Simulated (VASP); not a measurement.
Write the native input for VASP 6.6.1 that does the following.

```
Task                   : single point
Functional             : PBE
Potentials or basis    : VASP PAW PBE potentials, release 64 (Ba_sv, Mn_pv, Bi_d, F)
Cutoff                 : 520 eV
k mesh                 : 6 × 6 × 4
Occupations            : gaussian, width 0.05 eV
Spin                   : no spin polarisation
Dipole correction      : no
Further INCAR settings : ALGO = Normal; EDIFF = 1e-06; NBANDS = 55
```

The structure of BaMnBiF lies in POSCAR:

```
BaMnBiF
1.0
    4.2492587382      0.0000000000      0.0000000000
    0.0000000000      4.2492587382      0.0000000000
    0.0000000000      0.0000000000     10.5144736472
Ba Mn Bi F
2 2 2 2
Direct
    0.0000000000      0.5000000000      0.6515517613
    0.5000000000      0.0000000000      0.3484482387
    0.5000000000      0.5000000000      0.0000000000
    0.0000000000      0.0000000000      0.0000000000
    0.0000000000      0.5000000000      0.1534618614
    0.5000000000      0.0000000000      0.8465381386
    0.5000000000      0.5000000000      0.5000000000
    0.0000000000      0.0000000000      0.5000000000
```

One way to write it, as run:

INCAR

```
  PREC = Accurate
  ENCUT = 520
  EDIFF = 1E-6
  ISMEAR = 0
  SIGMA = 0.05
  LREAL = F
  LASPH = T
  NELM = 100
  ALGO = Normal
  ISIF = 2
  LWAVE = F
  LCHARG = F
  GGA = PE
  NBANDS = 55
```

KPOINTS

```
regular mesh
0
Gamma
  6 6 4
```

Potentials or basis: VASP PAW PBE potentials, release 64 (Ba_sv, Mn_pv, Bi_d, F).

Command:

```bash
$ cat potpaw_PBE.64/Ba_sv/POTCAR potpaw_PBE.64/Mn_pv/POTCAR potpaw_PBE.64/Bi_d/POTCAR potpaw_PBE.64/F/POTCAR > POTCAR
$ mpirun -np 1 vasp_std > vasp.out
```

Results of the run:

The pressure is -0.4 GPa. The largest force is 0.130 eV/Å and the band gap on the k mesh is zero (bands 45 and 46 overlap by 0.64 eV).

Caveat: spin-orbit coupling is left out, which moves the levels of the heavy elements; the run has no spin polarisation.

It took 3 min on 1 thread of Intel(R) Xeon(R) 6975P-C (Granite Rapids), on a shared host, peak memory 0.45 GiB.
